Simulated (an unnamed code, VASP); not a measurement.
**GdN: VASP beside the unnamed code**

```
Gd N
1.0
     0.00000    2.50099    2.50099
     2.50099    0.00000    2.50099
     2.50099    2.50099    0.00000
Gd N
1 1
Direct
  0.50000 0.50000 0.50000
  0.00000 0.00000 0.00000
```

Alike in both runs: functional PBE; k mesh 14 × 14 × 14; occupations gaussian, width 0.1 eV; collinear spin; Hubbard terms Gd f U = 6.0 eV.

The unnamed code relaxed the structure, and its values are those at the end. VASP's run is a single point on that final structure, the one shown.

```csv
,VASP,unnamed code
version,VASP 6.6.1,unnamed code
potentials or method,"VASP PAW PBE potentials, release 64 (Gd, N)","scalar-relativistic, plane waves, PAW"
plane-wave cutoff (eV),600,420
valence electrons in the cell,23,23
```

VASP gave:

| Property | Result |
| --- | --- |
| gap on the k mesh at the Fermi level (eV) | none |
| pressure (GPa) | 0.3 |
| net moment per atom (μB) | 3.50 |
| size of the moment on the site where the two differ most (μB) | 6.87 |

Which values does the unnamed code return?

gap on the k mesh at the Fermi level (eV): none; pressure (GPa): 0.0; net moment per atom (μB): 3.50; size of the moment on the site where the two differ most (μB): 6.94.

Site moments also hang on the region over which each program counts them. The programs project onto different local orbitals, so the same U acts differently, and such runs can settle in different states. A gap of «none» marks a metal or a gap that the smearing closes. The unnamed code's warnings: filled band counts differ across k points.

Neither program's run includes spin-orbit coupling.

Cost of the runs:

- unnamed code: 3.2 s of wall time on 8 threads of an Intel Xeon 6975P-C (Granite Rapids), started by `dft run input.yaml --threads 8 --pin off --max-ram 14336MiB --backend cpu --events-out ev --progress --plain --runs-dir out`.

Each time is that of a single run on a host shared with other jobs, which can slow it. The unnamed code's time covers its whole relaxation, of 4 steps. The unnamed code was a development build.
